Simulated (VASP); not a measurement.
Set up this calculation in VASP 6.6.1, as the native input.

```yaml
Task: relaxation of the atoms
Functional: LDA
Potentials_or_basis: VASP PAW LDA potentials, release 64 (Be, H)
Cutoff: 520 eV
k_mesh: 4 × 4 × 3
Occupations: gaussian, width 0.15 eV
Spin: no spin polarisation
Dipole_correction: no
Further_INCAR_settings: LREAL = Auto; ALGO = Normal; EDIFF = 1e-07; IBRION = 2; EDIFFG = -0.03; NSW = 80
```

The structure of Be16H (a cell with a defect) lies in POSCAR:

```
Be16H
1.0
   -2.2900000000     -3.9663960000      0.0000000000
    3.4350000000     -1.9831980000      0.0000000000
    0.0000000000      0.0000000000      7.1768600000
Be H
16 1
Direct
    0.7500000700      0.5000000400      0.0000000000
    0.5000000400      0.3333333600      0.2500000000
    0.7500000700      0.5000000400      0.5000000000
    0.5000000400      0.3333333600      0.7500000000
    0.5000000300      0.0000000200      0.0000000000
    0.2500000400      0.8333333600      0.2500000000
    0.5000000300      0.0000000200      0.5000000000
    0.2500000400      0.8333333600      0.7500000000
    0.2500000300      0.5000000200      0.0000000000
    0.0000000100      0.3333333400      0.2500000000
    0.2500000300      0.5000000200      0.5000000000
    0.0000000100      0.3333333400      0.7500000000
    0.0000000000      0.0000000000      0.0000000000
    0.7500000800      0.8333333800      0.2500000000
    0.0000000000      0.0000000000      0.5000000000
    0.7500000800      0.8333333800      0.7500000000
    0.4933732500      0.3189822200      0.4360708600
```

The input as run:

INCAR

```
ALGO = Normal
EDIFF = 1E-7
EDIFFG = -0.03
ENCUT = 520
GGA = CA
IBRION = 2
ISIF = 2
ISMEAR = 0
LASPH = T
LCHARG = F
LREAL = Auto
LWAVE = F
NELM = 80
NSW = 80
PREC = Accurate
SIGMA = 0.15
```

KPOINTS

```
k-points
0
Gamma
  4 4 3
```

Potentials or basis: VASP PAW LDA potentials, release 64 (Be, H).

Launch:

```console
$ cat potpaw_LDA.64/Be/POTCAR potpaw_LDA.64/H/POTCAR > POTCAR
$ mpirun -np 1 vasp_std > vasp.out
```

Results of the run:

```json
{"Energy gained by relaxing": "21.1 meV/atom", "Ionic steps": "10", "Pressure after relaxing": "-4.5 GPa", "Largest force after relaxing": "0.029 eV/Å", "Band gap on the k mesh": "zero (an odd number of electrons rules out a gap without spin polarisation)"}
```

Caveat: the k points lie up to 0.40 Å⁻¹ apart, too coarse for converged energies and pressures of a metal.

It took 11 min on 1 thread of Intel(R) Xeon(R) Processor (Emerald Rapids) (shared host), peak memory 0.22 GiB.
